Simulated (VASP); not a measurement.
Runs of VASP 6.6.1 on MgO. The structure is that of space group P-6m2 (No. 187), or close to it. The cells are those of the table. 

| cell | gap on the mesh (eV) |
| --- | --- |
| a = 3.250, b = 3.250, c = 28.000 Å, angles 90.0, 90.0, 120.0°, 2 atoms | 3.50 |
| a = 3.124, b = 3.124, c = 28.000 Å, angles 90.0, 90.0, 120.0°, 2 atoms | 3.80 |
| a = 3.375, b = 3.375, c = 28.000 Å, angles 90.0, 90.0, 120.0°, 2 atoms | (b) |
| a = 3.291, b = 3.291, c = 28.000 Å, angles 90.0, 90.0, 120.0°, 2 atoms | 3.40 |
| a = 3.208, b = 3.208, c = 28.000 Å, angles 90.0, 90.0, 120.0°, 2 atoms | (a) |

Alike in all rows: task single point; level LDA; potentials or basis VASP PAW LDA potentials, release 64 (Mg, O); no spin polarisation; k mesh 9 × 9 × 1; cutoff (eV) 520; smearing gaussian 0.02 eV.

Problem. Estimate the missing entries.

Solution. (a) 3.60; (b) 3.18.

A k mesh can miss the band edges.

Run times: 5 timed runs behind this (LDA single point; inputs of 2 atoms) needed 19 to 52 s of wall time each (median 43 s), on one MPI rank of various Intel Xeon processors. Launch command: `mpirun -np 1 vasp_std > vasp.out`. The hosts were shared with other jobs, which can slow a run.
